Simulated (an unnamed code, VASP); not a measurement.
Two plane-wave programs on Bi

INCAR

```
PREC = Accurate
ENCUT = 500
EDIFF = 1E-6
ISMEAR = 0
SIGMA = 0.05
LREAL = False
LASPH = True
NELM = 120
ALGO = Normal
ISIF = 2
LWAVE = False
LCHARG = False
GGA = PE
NBANDS = 14
GGA_COMPAT = False
```

The input KPOINTS:

```
Automatic mesh
0
Gamma
  6 6 6
```

POSCAR

```
Bi
1.0
   -1.9929694155      1.9929694155      1.9929694155
    1.9929694155     -1.9929694155      1.9929694155
    1.9929694155      1.9929694155     -1.9929694155
Bi
1
Direct
    0.0000000000      0.0000000000      0.0000000000
```

Input for the unnamed code:

```yaml
crystal:
  lattice:
    - [-1.9929694155, 1.9929694155, 1.9929694155]
    - [1.9929694155, -1.9929694155, 1.9929694155]
    - [1.9929694155, 1.9929694155, -1.9929694155]
  atoms:
    - { symbol: Bi, position: [0.0, 0.0, 0.0] }
basis:
  ecutwfc: 420
  ecutrho_ratio: 4
kpoints:
  mp_grid: { grid: [6, 6, 6] }
hamiltonian:
  xc: pbe
scf:
  occupations: { method: gaussian, width: 0.05 }
output:
  forces: true
  stress: true
  eigenvalues: true
```

Alike in both runs: task single point; functional PBE; k mesh 6 × 6 × 6; occupations gaussian, width 0.05 eV; no spin polarisation.

|  | VASP | unnamed code |
| --- | --- | --- |
| version | VASP 6.6.1 | unnamed code |
| potentials or method | VASP PAW PBE potentials, release 64 (Bi_d) | scalar-relativistic, plane waves, PAW |
| plane-wave cutoff (eV) | 500 | 420 |
| valence electrons in the cell | 15 | 15 |

|  | VASP | unnamed code | unnamed code less VASP |
| --- | --- | --- | --- |
| gap on the k mesh at the Fermi level (eV) | none | none | - |
| pressure (GPa) | 0.1 | 0.1 | +0.03 |

A gap of «none» marks a metal or a gap that the smearing closes. With one functional, cell and mesh, what is left measures potentials, basis and numerics.

The k mesh is coarse, so the values compare programs but aren't converged. Spin-orbit coupling is off throughout.
